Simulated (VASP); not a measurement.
Write the native input for VASP 6.6.1 that does the following.

```yaml
Task: electric field gradients
Functional: LDA
Potentials_or_basis: VASP PAW LDA potentials, release 64 (Ag, Br)
Cutoff: 400 eV
k_mesh: 7 × 7 × 7
Occupations: fermi-dirac, width 0.03 eV
Spin: no spin polarisation
Dipole_correction: no
Further_INCAR_settings: ALGO = Normal; EDIFF = 1e-08; NBANDS = 16
```

The structure of AgBr lies in POSCAR:

```
AgBr
1.0
    0.0000000000      2.9437710000      2.8860500000
    2.9437710000      0.0000000000      2.8860500000
    2.9437710000      2.9437710000      0.0000000000
Ag Br
1 1
Direct
    0.5000000000      0.5000000000      0.5000000000
    0.0000000000      0.0000000000      0.0000000000
```

This cell differs from its parent crystal: equal xx and yy strain of +2 %.

The input as run:

INCAR

```
SYSTEM = AgBr
ALGO = Normal
EDIFF = 1E-8
ENCUT = 400
GGA = CA
GGA_COMPAT = .FALSE.
ISIF = 2
ISMEAR = -1
LASPH = .TRUE.
LCHARG = .FALSE.
LEFG = .TRUE.
LREAL = .FALSE.
LWAVE = .FALSE.
NBANDS = 16
NELM = 120
PREC = Accurate
SIGMA = 0.03
```

KPOINTS

```
k-points
0
G
  7 7 7
  0 0 0
```

Potentials or basis: VASP PAW LDA potentials, release 64 (Ag, Br).

The run is started by

```console
$ cat potpaw_LDA.64/Ag/POTCAR potpaw_LDA.64/Br/POTCAR > POTCAR
$ mpirun -np 1 vasp_std > vasp.out
```

Results of the run:

The pressure is -6.2 GPa, the band gap on the k mesh is 0.44 eV (least direct gap 2.13 eV) and the largest electric field gradient by atom is Ag -10.4; Br +21.2 V/Å².

Caveat: the cell differs from its parent crystal (equal xx and yy strain of +2 %); the cell stands under tension; without QUAD_EFG the Cq values of the log hold for a quadrupole moment of 1 mb, not for the nuclei; an odd mesh through Γ misses points on the zone boundary, where band edges can lie.

Wall time 43 s on 1 thread of Intel Xeon 8259CL, with other jobs on the host, peak memory 0.15 GiB.
